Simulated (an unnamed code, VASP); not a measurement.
## One calculation of Ge, two programs

```xyz
16
Lattice="8.0601 0.0000 0.0000 0.0000 5.6994 0.0000 0.0000 0.0000 26.3814" Properties=species:S:1:pos:R:3 pbc="T T T"
Ge    2.0150    0.0000    8.0000
Ge    6.0451    0.0000    8.0000
Ge    4.0301    1.4248    8.0000
Ge    0.0000    1.4248    8.0000
Ge    4.0301    2.8497   10.0150
Ge    0.0000    2.8497   10.0150
Ge    6.0451    4.2745   10.0150
Ge    2.0150    4.2745   10.0150
Ge    6.0436   -0.0928   12.1590
Ge    2.0167   -0.0748   12.1478
Ge   -0.0049    1.3705   11.9968
Ge    4.0347    1.3715   12.0233
Ge   -0.0102    3.1869   13.6725
Ge    4.0361    3.1769   13.6797
Ge    2.0268    4.4657   14.3822
Ge    6.0282    4.4769   14.4220
```

Alike in both runs: task single point; functional PBE; dispersion D3(BJ); k mesh 3 × 4 × 1; occupations gaussian, width 0.1 eV; no spin polarisation.

|  | VASP | unnamed code |
| --- | --- | --- |
| version | VASP 6.6.1 | unnamed code |
| potentials or method | VASP PAW PBE potentials, release 64 (Ge_d) | scalar-relativistic, plane waves, PAW |
| plane-wave cutoff (eV) | 520 | 420 |
| valence electrons in the cell | 224 | 224 |

```tsv
	VASP	unnamed code	unnamed code less VASP
gap on the k mesh at the Fermi level (eV)	none	none	-
rms of the force components (eV/Å)	0.101	0.101	+0.0006
work function, face that differs most (eV)	4.69	4.69	0.000
```

Atom by atom the forces differ by 0.003 eV/Å (rms over components). A gap of «none» marks a metal or a gap that the smearing closes.

Run times:

- unnamed code: 15 s of wall time on 4 threads of an Intel Xeon 6975P-C (Granite Rapids), started by `dft run input.yaml --threads 4 --pin off --max-ram 10240MiB --backend cpu --events-out ev --progress --plain --runs-dir out`.

Each time is that of a single run on a shared host, so it is rough. A run may also have computed things that aren't shown. The unnamed code was a development build.
